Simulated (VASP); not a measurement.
Wanted: the native input for a VASP 6.6.1 run.

- Task: single point
- Functional: LDA
- Potentials or basis: VASP PAW LDA potentials, release 64 (Cr_pv)
- Cutoff: 520 eV
- k mesh: 10 × 10 × 16
- Occupations: fermi-dirac, width 0.1 eV
- Spin: no spin polarisation
- Dipole correction: no
- Further INCAR settings: ALGO = Normal; EDIFF = 1e-07; NBANDS = 25

The structure of Cr lies in POSCAR:

```
Cr
1.0
    4.0953953101      0.0000000000      0.0000000000
   -2.0476976551      3.5467163771      0.0000000000
    0.0000000000      0.0000000000      2.1999008321
Cr
3
Direct
    1.0000000000      0.0000000000      0.0000000000
    0.3333333333      0.6666666667      0.5000000000
    0.6666666667      0.3333333333      0.5000000000
```

This isn't the form of Cr at room conditions, which is bcc.

The input as run:

INCAR

```
SYSTEM = Cr
PREC     = Accurate       ! precision mode
ENCUT    = 520            ! plane-wave cutoff, eV
EDIFF    = 1E-7           ! SCF threshold, eV
ISMEAR   = -1             ! smearing method
SIGMA    = 0.1            ! smearing width, eV
LREAL    = .FALSE.        ! projectors in reciprocal space
LASPH    = .TRUE.         ! aspherical terms in the spheres
NELM     = 80             ! most SCF steps
ALGO     = Normal         ! electronic algorithm
ISIF     = 2              ! what is computed and relaxed
LWAVE    = .FALSE.        ! write WAVECAR
LCHARG   = .FALSE.        ! write CHGCAR
NBANDS   = 25             ! bands
```

KPOINTS

```
regular mesh
0
G
  10 10 16
  0 0 0
```

Potentials or basis: VASP PAW LDA potentials, release 64 (Cr_pv).

Run with:

```sh
$ cat potpaw_LDA.64/Cr_pv/POTCAR > POTCAR
$ mpirun -np 1 vasp_std > vasp.out
```

It gave:

```json
{
  "Pressure": "12.6 GPa",
  "Band gap on the k mesh": "zero (bands 18 and 19 overlap by 1.16 eV)"
}
```

Caveat: the cell stands under pressure; the run has no spin polarisation.

Run time: 91 s on 1 thread of AMD EPYC 7R43 64-Core Processor (Zen 3), on a shared host, peak memory 0.15 GiB.
